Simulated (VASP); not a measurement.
# InAs (F-43m) in VASP: single point with PBEsol

Aim: the single point of InAs with PBEsol.

All numbers are computed with VASP 6.6.1; they aren't measurements. Logs are shortened: lines on timing, memory, paths and dates and some standing lists are left out, and cuts for length are marked.

### 1 The cell of the first run

Symmetry: F-43m, No. 216, cubic system. The conventional cell has a = 6.088 Å, b = 6.088 Å, c = 6.088 Å, α = 90.00°, β = 90.00°, γ = 90.00°. In (site symmetry -43m) has 4 As at 2.64 Å within 3.5 Å. Within 3.5 Å of As (site symmetry -43m) lie 4 In at 2.64 Å.

### 2 Single point, PBEsol

INCAR

```
ALGO = Normal ; EDIFF = 1E-7
ENCUT = 520 ; GGA = PS
ISIF = 2 ; ISMEAR = 0
LASPH = T ; LCHARG = F
LREAL = F ; LWAVE = F
NBANDS = 16 ; NELM = 80
PREC = Accurate ; SIGMA = 0.1
```

KPOINTS

```
k-points
0
Gamma
  12 12 12
```

POSCAR

```
InAs
1.0
    0.0000000000      3.0438898046      3.0438898046
    3.0438898046      0.0000000000      3.0438898046
    3.0438898046      3.0438898046      0.0000000000
In As
1 1
Direct
    0.0000000000      0.0000000000      0.0000000000
    0.2500000000      0.2500000000      0.2500000000
```

Potentials or basis: VASP PAW PBE potentials, release 64 (In_d, As).

Command:

```console
cat potpaw_PBE.64/In_d/POTCAR potpaw_PBE.64/As/POTCAR > POTCAR
mpirun -np 1 vasp_std > vasp.out
```

OUTCAR:

```text
EDIFF = 1E-7
   ENCUT = 520
   GGA = PS
   ISIF = 2
   ISMEAR = 0
   LASPH = T
   LREAL = F
   NELM = 80
   PREC = Accurate

 ion  position               nearest neighbor table
   1  0.000  0.000  0.000-   2 2.64   2 2.64   2 2.64   2 2.64
   2  0.250  0.250  0.250-   1 2.64   1 2.64   1 2.64   1 2.64

  LATTYP: Found a face centered cubic cell.
 ALAT       =     6.0877796092

  Lattice vectors:

 A1 = (   0.0000000000,   3.0438898046,   3.0438898046)
 A2 = (   3.0438898046,   0.0000000000,   3.0438898046)
 A3 = (   3.0438898046,   3.0438898046,   0.0000000000)

Analysis of symmetry for initial positions (statically):
=====================================================================
 Subroutine PRICEL returns:
 Original cell was already a primitive cell.

 Routine SETGRP: Setting up the symmetry group for a
 face centered cubic supercell.

 Subroutine GETGRP returns: Found 24 space group operations
 (whereof 24 operations were pure point group operations)
 out of a pool of 48 trial point group operations.

The static configuration has the point symmetry T_d .

Analysis of symmetry for dynamics (positions and initial velocities):
=====================================================================
 Subroutine PRICEL returns:
 Original cell was already a primitive cell.

 Routine SETGRP: Setting up the symmetry group for a
 face centered cubic supercell.

 Subroutine GETGRP returns: Found 24 space group operations
 (whereof 24 operations were pure point group operations)
 out of a pool of 48 trial point group operations.

The dynamic configuration has the point symmetry T_d .

 Subroutine INISYM returns: Found 24 space group operations
 (whereof 24 operations are pure point group operations),
 and found     1 'primitive' translations

----------------------------------------------------------------------------------------

                                     Primitive cell

  volume of cell :      56.4049

  direct lattice vectors                    reciprocal lattice vectors
     0.000000000  3.043889805  3.043889805    -0.164263502  0.164263502  0.164263502
     3.043889805  0.000000000  3.043889805     0.164263502 -0.164263502  0.164263502
     3.043889805  3.043889805  0.000000000     0.164263502  0.164263502 -0.164263502

  length of vectors
     4.304710244  4.304710244  4.304710244     0.284512732  0.284512732  0.284512732

  position of ions in fractional coordinates (direct lattice)
     0.000000000  0.000000000  0.000000000
     0.250000000  0.250000000  0.250000000

  ion indices of the primitive-cell ions
   primitive index   ion index
                 1           1
                 2           2

----------------------------------------------------------------------------------------

 KPOINTS: k-points

Automatic generation of k-mesh.
 Grid dimensions read from file:
 generate k-points for:   12   12   12

 Generating k-lattice:

  Cartesian coordinates                     Fractional coordinates (reciprocal lattice)
    -0.013688625  0.013688625  0.013688625     0.083333333  0.000000000  0.000000000
     0.013688625 -0.013688625  0.013688625     0.000000000  0.083333333  0.000000000
     0.013688625  0.013688625 -0.013688625     0.000000000  0.000000000  0.083333333

  Length of vectors
     0.023709394  0.023709394  0.023709394

  Shift w.r.t. Gamma in fractional coordinates (k-lattice)
     0.000000000  0.000000000  0.000000000

 Subroutine IBZKPT returns following result:
 ===========================================

 Found     72 irreducible k-points:

 Following reciprocal coordinates:
            Coordinates               Weight
  0.000000  0.000000  0.000000      1.000000
  0.083333  0.000000  0.000000      8.000000
  0.166667  0.000000  0.000000      8.000000
  0.250000  0.000000  0.000000      8.000000
  0.333333  0.000000  0.000000      8.000000
  0.416667  0.000000  0.000000      8.000000
[... 16 lines left out ...]
  0.500000  0.166667  0.000000     24.000000
 -0.416667  0.166667  0.000000     24.000000
 [... further k-points ...]
   k-points           NKPTS =     72   k-points in BZ     NKDIM =     72   number of bands    NBANDS=     16
   number of dos      NEDOS =    301   number of ions     NIONS =      2
   total plane-waves  NPLWV =  32768
   dimension x,y,z NGX =    32 NGY =   32 NGZ =   32
   dimension x,y,z NGXF=    64 NGYF=   64 NGZF=   64
   ions per type =               1   1
   NGX,Y,Z   is equivalent  to a cutoff of  12.36, 12.36, 12.36 a.u.
   NGXF,Y,Z  is equivalent  to a cutoff of  24.72, 24.72, 24.72 a.u.
 SYSTEM =  unknown system
   PREC   = accura    normal or accurate (medium, high low for compatibility)
   ISTART =      0    job   : 0-new  1-cont  2-samecut
   ICHARG =      2    charge: 1-file 2-atom 10-const
   ISPIN  =      1    spin polarized calculation?
   LNONCOLLINEAR =      F non collinear calculations
   LSORBIT =      F    spin-orbit coupling
   LASPH  =      T    aspherical Exc in radial PAW
   ENCUT  =  520.0 eV  38.22 Ry    6.18 a.u.   8.00  8.00  8.00*2*pi/ulx,y,z
   NELM   =     80;   NELMIN=  2; NELMDL= -5     # of ELM steps
   EDIFF  = 0.1E-06   stopping-criterion for ELM
   LREAL  =      F    real-space projection
   EDIFFG = 0.1E-05   stopping-criterion for IOM
   NSW    =      0    number of steps for IOM
   IBRION =     -1    ionic relax: 0-MD 1-quasi-New 2-CG
   NFREE  =      0    steps in history (QN), initial steepest desc. (CG)
   ISIF   =      2    stress and relaxation
   ISYM   =      2    0-nonsym 1-usesym 2-fastsym
   POTIM  = 0.5000    time-step for ionic-motion
   TEBEG  =    0.0;   TEEND  =   0.0 temperature during run
   PSTRESS=    0.0 pullay stress
   NELECT =      18.0000    total number of electrons
   NUPDOWN=      -1.0000    fix difference up-down
   EMIN   =  10.00;   EMAX   =-10.00  energy-range for DOS
   EFERMI =   0.00;   METHOD = LEGACY
   ISMEAR =     0;   SIGMA  =   0.10  broadening in eV -4-tet -1-fermi 0-gaus
   EFERMI_NEDOS =   21; number of points for ismear=-14 and -15
   IALGO  =     38    algorithm
   IMIX   =      4    mixing-type and parameters
     AMIX     =   0.40;   BMIX     =  1.00
     AMIX_MAG =   1.60;   BMIX_MAG =  1.00
  volume/ion in A,a.u.               =      28.20       190.32
  Fermi-wavevector in a.u.,A,eV,Ry     =   1.118734  2.114100 17.028578  1.251565
  Thomas-Fermi vector in A             =   2.255367
   LORBIT       =      0    0 simple, 1 ext, 2 COOP (PROOUT), +10 PAW based schemes
   GGA     = PS    functional components
   LHFCALC =     F    Hartree Fock is set to
   AEXX    =    0.0000 exact exchange contribution
   IVDW    =     0    specifies the selected vdW correction
   LEPSILON=     F    determine dielectric tensor
   LRPA    =     F    only Hartree local field effects (RPA)
 non-spin polarized calculation
 Gauss-broadening in eV      SIGMA  =   0.10
  energy-cutoff  :      520.00
  volume of cell :       56.40
 maximum number of plane-waves:      1540
   NGX = 17   NGY = 17   NGZ = 17

 number of electron      17.9999992 magnetization

 Free energy of the ion-electron system (eV)
  ---------------------------------------------------
  ext. energy  EPLUGINS =         0.00000000
  ---------------------------------------------------
  free energy    TOTEN  =        -8.49070666 eV

  energy without entropy =       -8.49055370  energy(sigma->0) =       -8.49063018

 E-fermi :   4.2313     XC(G=0):  -9.1966

 val. band max:        4.1708920874   @ k =   0.0000   0.0000   0.0000
 cond. band min:       4.8848489807   @ k =   0.0833   0.0000   0.0000
 fundamental gap:      0.7139568933
 Fermi energy:         4.2313442777

 k-point     1 :       0.0000    0.0000    0.0000
  band No.  band energies     occupation
      1     -10.1203      2.00000
      2     -10.1203      2.00000
      3     -10.1203      2.00000
      4     -10.0006      2.00000
      5     -10.0006      2.00000
      6      -7.5903      2.00000
[... 8 lines left out ...]
     15      13.7843      0.00000
     16      13.7843      0.00000

 k-point     2 :       0.0833    0.0000    0.0000
  band No.  band energies     occupation
      1     -10.1292      2.00000
      2     -10.1178      2.00000
      3     -10.1178      2.00000
      4     -10.0007      2.00000
      5     -10.0007      2.00000
      6      -7.5197      2.00000
[... 8 lines left out ...]
     15      13.1888      0.00000
     16      13.1888      0.00000

 k-point     3 :       0.1667    0.0000    0.0000
  band No.  band energies     occupation
      1     -10.1525      2.00000
      2     -10.1111      2.00000
      3     -10.1111      2.00000
      4     -10.0006      2.00000
      5     -10.0006      2.00000
      6      -7.3157      2.00000
[... 8 lines left out ...]
     15      12.6830      0.00000
     16      12.6830      0.00000

 k-point     4 :       0.2500    0.0000    0.0000
  band No.  band energies     occupation
      1     -10.1827      2.00000
      2     -10.1029      2.00000
      3     -10.1029      2.00000
      4      -9.9995      2.00000
      5      -9.9995      2.00000
      6      -7.0035      2.00000
[... 8 lines left out ...]
     15      12.6432      0.00000
     16      12.6432      0.00000

 k-point     5 :       0.3333    0.0000    0.0000
  band No.  band energies     occupation
      1     -10.2112      2.00000
      2     -10.0959      2.00000
      3     -10.0959      2.00000
      4      -9.9970      2.00000
      5      -9.9970      2.00000
      6      -6.6344      2.00000
[... 8 lines left out ...]
     15      13.1477      0.00000
     16      13.1477      0.00000

 k-point     6 :       0.4167    0.0000    0.0000
  band No.  band energies     occupation
      1     -10.2312      2.00000
      2     -10.0917      2.00000
      3     -10.0917      2.00000
      4      -9.9942      2.00000
      5      -9.9942      2.00000
      6      -6.3059      2.00000
[... 8 lines left out ...]
     15      14.0561      0.00000
     16      14.0561      0.00000

 k-point     7 :       0.5000    0.0000    0.0000
  band No.  band energies     occupation
      1     -10.2384      2.00000
      2     -10.0904      2.00000
      3     -10.0904      2.00000
      4      -9.9930      2.00000
      5      -9.9930      2.00000
      6      -6.1666      2.00000
[... 8 lines left out ...]
     15      14.7930      0.00000
     16      14.7930      0.00000

 k-point     8 :       0.0833    0.0833    0.0000
  band No.  band energies     occupation
      1     -10.1349      2.00000
      2     -10.1154      2.00000
      3     -10.1154      2.00000
      4     -10.0025      2.00000
      5      -9.9991      2.00000
      6      -7.4962      2.00000
[... 8 lines left out ...]
     15      12.4920      0.00000
     16      13.8593      0.00000

 k-point     9 :       0.1667    0.0833    0.0000
  band No.  band energies     occupation
      1     -10.1541      2.00000
      2     -10.1099      2.00000
      3     -10.1087      2.00000
      4     -10.0042      2.00000
      5      -9.9978      2.00000
      6      -7.3368      2.00000
[... 8 lines left out ...]
     15      12.7907      0.00000
     16      13.4845      0.00000
[... 172 lines left out ...]
 k-point    19 :       0.1667    0.1667    0.0000
  band No.  band energies     occupation
      1     -10.1718      2.00000
      2     -10.1017      2.00000
      3     -10.1017      2.00000
      4     -10.0082      2.00000
      5      -9.9952      2.00000
      6      -7.2252      2.00000
[... 8 lines left out ...]
     15      13.3677      0.00000
     16      14.0818      0.00000

 k-point    20 :       0.2500    0.1667    0.0000
  band No.  band energies     occupation
      1     -10.1951      2.00000
      2     -10.0939      2.00000
      3     -10.0926      2.00000
      4     -10.0113      2.00000
      5      -9.9928      2.00000
      6      -6.9931      2.00000
[... 8 lines left out ...]
     15      14.0135      0.00000
     16      14.0563      0.00000

 k-point    21 :       0.3333    0.1667    0.0000
  band No.  band energies     occupation
      1     -10.2184      2.00000
      2     -10.0883      2.00000
      3     -10.0845      2.00000
      4     -10.0119      2.00000
      5      -9.9907      2.00000
      6      -6.6720      2.00000
[... 8 lines left out ...]
     15      14.0549      0.00000
     16      14.2115      0.00000

 k-point    22 :       0.4167    0.1667    0.0000
  band No.  band energies     occupation
      1     -10.2369      2.00000
      2     -10.0851      2.00000
      3     -10.0793      2.00000
      4     -10.0093      2.00000
      5      -9.9896      2.00000
      6      -6.3245      2.00000
[... 8 lines left out ...]
     15      14.1098      0.00000
     16      14.8387      0.00000

 k-point    23 :       0.5000    0.1667    0.0000
  band No.  band energies     occupation
      1     -10.2471      2.00000
      2     -10.0840      2.00000
      3     -10.0775      2.00000
      4     -10.0046      2.00000
      5      -9.9908      2.00000
      6      -6.0629      2.00000
[... 8 lines left out ...]
     15      14.3949      0.00000
     16      14.9068      0.00000

 k-point    24 :      -0.4167    0.1667    0.0000
  band No.  band energies     occupation
      1     -10.2469      2.00000
      2     -10.0845      2.00000
      3     -10.0789      2.00000
      4     -10.0000      2.00000
      5      -9.9947      2.00000
      6      -6.0220      2.00000
[... 8 lines left out ...]
     15      13.7491      0.00000
     16      14.1259      0.00000

 [... further k-points ...]

------------------------ aborting loop because EDIFF is reached ----------------------------------------

  FORCE on cell =-STRESS in cart. coord.  units (eV):
  Direction    XX          YY          ZZ          XY          YZ          ZX
  --------------------------------------------------------------------------------------
  -------------------------------------------------------------------------------------
  Total        0.0232788      0.0232788      0.0232788      0.0000000      0.0000000      0.0000000
  in kB        0.6612338      0.6612338      0.6612338      0.0000000      0.0000000      0.0000000
  external PRESSURE =       0.6612338 kB  Pullay stress =       0.0000000 kB

 VOLUME and BASIS-vectors are now :
 -----------------------------------------------------------------------------
  energy-cutoff  :      520.00
  volume of cell :       56.40
      direct lattice vectors                 reciprocal lattice vectors
     0.000000000  3.043889805  3.043889805    -0.164263502  0.164263502  0.164263502
     3.043889805  0.000000000  3.043889805     0.164263502 -0.164263502  0.164263502
     3.043889805  3.043889805  0.000000000     0.164263502  0.164263502 -0.164263502

 POSITION                                       TOTAL-FORCE (eV/Angst)
 -----------------------------------------------------------------------------------
      0.00000      0.00000      0.00000         0.000000      0.000000      0.000000
      1.52194      1.52194      1.52194        -0.000000     -0.000000     -0.000000
 -----------------------------------------------------------------------------------
    total drift:                               -0.000000     -0.000000     -0.000000

  FREE ENERGIE OF THE ION-ELECTRON SYSTEM (eV)
  ---------------------------------------------------
  free  energy   TOTEN  =        -8.4907066563 eV

  energy  without entropy=       -8.4905537000  energy(sigma->0) =       -8.49063018
```

It took 19 s on 1 thread of Intel Xeon 6975P-C (Granite Rapids), shared host; peak memory 0.21 GiB.

What came out:

```
Free energy            : -8.4907 eV
Pressure               : 0.1 GPa
Band gap on the k mesh : zero (filled and empty bands touch)
```

Levels at points of the mesh, in eV from the Fermi level:
```
           k point  band 7  band 8  band 9  band 10  band 11  band 12
(0.00, 0.00, 0.00)   -0.44   -0.06   -0.06    -0.06     3.79     3.79
(0.50, 0.00, 0.00)   -5.77   -1.03   -1.03     0.77     4.55     4.55
(0.50, 0.50, 0.00)   -5.86   -2.34   -2.34     1.41     1.92     8.89
```

Caveat: the PAW data sets were made with another functional, which shifts forces and pressure a little; spin-orbit coupling is left out, which moves the levels of the heavy elements.
